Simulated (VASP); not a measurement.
# Rh (P6_3/mmc) in VASP: further runs, part 2 of 2

VASP 6.6.1.

### Step 3. Single point, PBE

This run uses another cell than the first one, of 15.29 Å³/atom.

Contents of INCAR:

```
SYSTEM = Rh
PREC = Accurate ; ENCUT = 520
EDIFF = 1E-6 ; ISMEAR = 0
SIGMA = 0.15 ; LREAL = .FALSE.
LASPH = .TRUE. ; NELM = 80
ALGO = Fast ; ISIF = 2
LWAVE = .FALSE. ; LCHARG = .FALSE.
GGA = PE ; NBANDS = 22
```

Contents of KPOINTS:

```
Automatic mesh
0
G
  18 18 10
  0 0 0
```

Contents of POSCAR:

```
Rh
1.0
    2.8611000000      0.0000000000      0.0000000000
   -1.4305500000      2.4777852828      0.0000000000
    0.0000000000      0.0000000000      4.3150000000
Rh
2
Direct
    0.6666666667      0.3333333333      0.7500000000
    0.3333333333      0.6666666667      0.2500000000
```

Potentials or basis: VASP PAW PBE potentials, release 64 (Rh_pv).

Command:

```
$ cat potpaw_PBE.64/Rh_pv/POTCAR > POTCAR
$ mpirun -np 1 vasp_std > vasp.out
```

OUTCAR:

```text
SYSTEM = Rh
   PREC = Accurate
   ENCUT = 520
   EDIFF = 1E-6
   ISMEAR = 0
   LREAL = .FALSE.
   LASPH = .TRUE.
   NELM = 80
   ISIF = 2
   GGA = PE

 ion  position               nearest neighbor table
   1  0.667  0.333  0.750-   2 2.72   2 2.72   2 2.72   2 2.72   2 2.72   2 2.72
   2  0.333  0.667  0.250-   1 2.72   1 2.72   1 2.72   1 2.72   1 2.72   1 2.72

  LATTYP: Found a hexagonal cell.
 ALAT       =     2.8611000000
 C/A-ratio  =     1.5081611967

  Lattice vectors:

 A1 = (   2.8611000000,   0.0000000000,   0.0000000000)
 A2 = (  -1.4305500000,   2.4777852828,   0.0000000000)
 A3 = (   0.0000000000,   0.0000000000,   4.3150000000)

Analysis of symmetry for initial positions (statically):
=====================================================================
 Subroutine PRICEL returns:
 Original cell was already a primitive cell.

 Routine SETGRP: Setting up the symmetry group for a
 hexagonal supercell.

 Subroutine GETGRP returns: Found 24 space group operations
 (whereof 12 operations were pure point group operations)
 out of a pool of 24 trial point group operations.

The static configuration has the point symmetry D_3d.
 The point group associated with its full space group is D_6h.
[... 161 lines left out ...]

  energy without entropy =      -14.23692716  energy(sigma->0) =      -14.26095541

 E-fermi :  10.1509     XC(G=0): -13.3468

 val. band max:       10.1481123714   @ k =   0.3333   0.2778   0.4000
 cond. band min:      10.1533799377   @ k =   0.2778   0.1667   0.0000
 fundamental gap:      0.0052675664
 Fermi energy:        10.1508701893

 k-point     1 :       0.0000    0.0000    0.0000
  band No.  band energies     occupation
      1     -36.7470      2.00000
      2     -36.2185      2.00000
      3     -36.2185      2.00000
      4     -36.1395      2.00000
      5     -36.1085      2.00000
      6     -36.1085      2.00000
[... 589 lines left out ...]
     21      20.7198      0.00000
     22      24.3716      0.00000

 [... further k-points ...]

------------------------ aborting loop because EDIFF is reached ----------------------------------------

  FORCE on cell =-STRESS in cart. coord.  units (eV):
  Direction    XX          YY          ZZ          XY          YZ          ZX
  --------------------------------------------------------------------------------------
  -------------------------------------------------------------------------------------
  Total       -3.5947328     -3.5947328     -1.5737206      0.0000000      0.0000000      0.0000000
  in kB     -188.2780516   -188.2780516    -82.4253308      0.0000000      0.0000000      0.0000000
  external PRESSURE =    -152.9938113 kB  Pullay stress =       0.0000000 kB

 VOLUME and BASIS-vectors are now :
 -----------------------------------------------------------------------------
  energy-cutoff  :      520.00
  volume of cell :       30.59
      direct lattice vectors                 reciprocal lattice vectors
     2.861100000  0.000000000  0.000000000     0.349515920  0.201793111  0.000000000
    -1.430550000  2.477785283  0.000000000     0.000000000  0.403586222  0.000000000
     0.000000000  0.000000000  4.315000000     0.000000000  0.000000000  0.231749710

 POSITION                                       TOTAL-FORCE (eV/Angst)
 -----------------------------------------------------------------------------------
      1.43055      0.82593      3.23625        -0.000000      0.000000      0.000000
     -0.00000      1.65186      1.07875         0.000000     -0.000000      0.000000
 -----------------------------------------------------------------------------------
    total drift:                               -0.000000      0.000000     -0.000000

  FREE ENERGIE OF THE ION-ELECTRON SYSTEM (eV)
  ---------------------------------------------------
  free  energy   TOTEN  =       -14.2849836694 eV

  energy  without entropy=      -14.2369271576  energy(sigma->0) =      -14.26095541
```

OSZICAR:

```text
N       E                     dE             d eps       ncg     rms          rms(c)
DAV:   1     0.324797005783E+03    0.32480E+03   -0.19144E+04  9792   0.156E+03
DAV:   2    -0.832768519870E+01   -0.33312E+03   -0.32159E+03 10200   0.467E+02
DAV:   3    -0.152025971315E+02   -0.68749E+01   -0.68312E+01 11280   0.756E+01
DAV:   4    -0.152493211700E+02   -0.46724E-01   -0.46718E-01 11132   0.629E+00
DAV:   5    -0.152500662664E+02   -0.74510E-03   -0.74509E-03 11466   0.827E-01    0.112E+01
RMM:   6    -0.143050440624E+02    0.94502E+00   -0.23707E+00  9957   0.129E+01    0.372E+00
RMM:   7    -0.142899841398E+02    0.15060E-01   -0.72352E-02 10254   0.211E+00    0.189E+00
RMM:   8    -0.142855642684E+02    0.44199E-02   -0.12598E-02 10562   0.110E+00    0.286E-01
RMM:   9    -0.142849552764E+02    0.60899E-03   -0.22297E-03 11060   0.412E-01    0.414E-02
RMM:  10    -0.142849823038E+02   -0.27027E-04   -0.16415E-04 11384   0.132E-01    0.118E-02
RMM:  11    -0.142849847061E+02   -0.24023E-05   -0.33945E-05 12392   0.557E-02    0.564E-03
RMM:  12    -0.142849835265E+02    0.11797E-05   -0.66604E-06 10718   0.234E-02    0.234E-03
RMM:  13    -0.142849836694E+02   -0.14289E-06   -0.14629E-06  6661   0.128E-02
   1 F= -.14284984E+02 E0= -.14260955E+02  d E =-.480565E-01
```

It took 53 s on 1 thread of Intel Xeon 6975P-C (Granite Rapids), shared host; peak memory 0.23 GiB.

What came out:

| Property | Result |
| --- | --- |
| Free energy | -14.2850 eV |
| Pressure | -15.3 GPa |
| Band gap on the k mesh | zero (bands 15 and 16 overlap by 1.81 eV) |

Stress tensor (GPa, compression positive):
```
-18.83   0.00   0.00
  0.00 -18.83   0.00
  0.00   0.00  -8.24
```

Levels at points of the mesh, in eV from the Fermi level:
```csv
k point,band 13,band 14,band 15,band 16,band 17,band 18
"(0.00, 0.00, 0.00)",-2.04,-2.04,-2.04,0.10,0.10,1.54
"(0.50, 0.00, 0.00)",-1.64,0.05,0.42,0.70,2.53,4.34
"(0.00, 0.00, 0.50)",-2.51,-2.51,-0.35,-0.35,-0.35,-0.35
"(0.50, 0.00, 0.50)",-0.29,-0.29,0.29,0.29,2.47,2.47
```

Caveat: the stress differs along the axes, from -19 to -8 GPa.

### Step 4. Single point, PBE

This run uses another cell than the first one, of 15.23 Å³/atom.

Contents of INCAR:

```
PREC = Accurate ; ENCUT = 520
EDIFF = 1E-6 ; ISMEAR = 0
SIGMA = 0.15 ; LREAL = F
LASPH = T ; NELM = 60
ALGO = Fast ; ISIF = 2
LWAVE = F ; LCHARG = F
GGA = PE ; NBANDS = 22
```

Contents of KPOINTS:

```
Automatic mesh
0
Gamma
  18 18 10
```

Contents of POSCAR:

```
Rh
1.0
    2.7248648783      0.0000000000      0.0000000000
   -1.3624324392      2.3598022065      0.0000000000
    0.0000000000      0.0000000000      4.7359000000
Rh
2
Direct
    0.6666666667      0.3333333333      0.7500000000
    0.3333333333      0.6666666667      0.2500000000
```

Command:

```
$ cat potpaw_PBE.64/Rh_pv/POTCAR > POTCAR
$ mpirun -np 1 vasp_std > vasp.out
```

It took 59 s on 1 thread of Intel Xeon 6975P-C (Granite Rapids), shared host; peak memory 0.22 GiB.

It converged, with:

```yaml
Free_energy: -14.2751 eV
Pressure: -14.9 GPa
Band_gap_on_the_k_mesh: zero (bands 15 and 16 overlap by 2.23 eV)
```

Stress tensor (GPa, compression positive):
```
-10.31   0.00   0.00
  0.00 -10.31   0.00
  0.00   0.00 -23.97
```

Levels at points of the mesh, in eV from the Fermi level:
| k point | band 11 | band 12 | band 13 | band 14 | band 15 | band 16 | band 17 | band 18 | band 19 | band 20 |
| --- | --- | --- | --- | --- | --- | --- | --- | --- | --- | --- |
| (0.00, 0.00, 0.00) | -2.54 | -2.21 | -2.21 | -1.15 | -1.15 | 0.20 | 0.20 | 0.30 | 6.74 | 16.33 |
| (0.50, 0.00, 0.00) | -2.32 | -2.05 | -1.55 | 0.39 | 0.69 | 0.86 | 2.94 | 4.91 | 9.55 | 9.60 |
| (0.00, 0.00, 0.50) | -2.54 | -2.54 | -2.54 | -2.54 | -0.28 | -0.28 | -0.28 | -0.28 | 13.05 | 13.05 |
| (0.50, 0.00, 0.50) | -1.15 | -1.15 | -0.17 | -0.17 | 0.79 | 0.79 | 2.66 | 2.66 | 8.65 | 8.65 |

Caveat: the stress differs along the axes, from -24 to -10 GPa.

### Step 5. Summary

| cell | gap on the mesh (eV) | pressure (GPa) |
| --- | --- | --- |
| a = 2.779, b = 2.779, c = 4.525 Å, angles 90.0, 90.0, 120.0°, 2 atoms | none | -14.8 |
| a = 2.861, b = 2.861, c = 4.315 Å, angles 90.0, 90.0, 120.0°, 2 atoms | none | -15.3 |
| a = 2.725, b = 2.725, c = 4.736 Å, angles 90.0, 90.0, 120.0°, 2 atoms | none | -14.9 |

Alike in all rows: task single point; level PBE; potentials or basis VASP PAW PBE potentials, release 64 (Rh_pv); no spin polarisation; k mesh 18 × 18 × 10; cutoff (eV) 520; smearing gaussian 0.15 eV.

Caveats: the cell stands under tension (at least some runs); the stress differs along the axes, from -19 to -8 GPa (at least some runs); the stress differs along the axes, from -24 to -10 GPa (at least some runs).

Absolute energies hang on the potentials; compare differences alone.
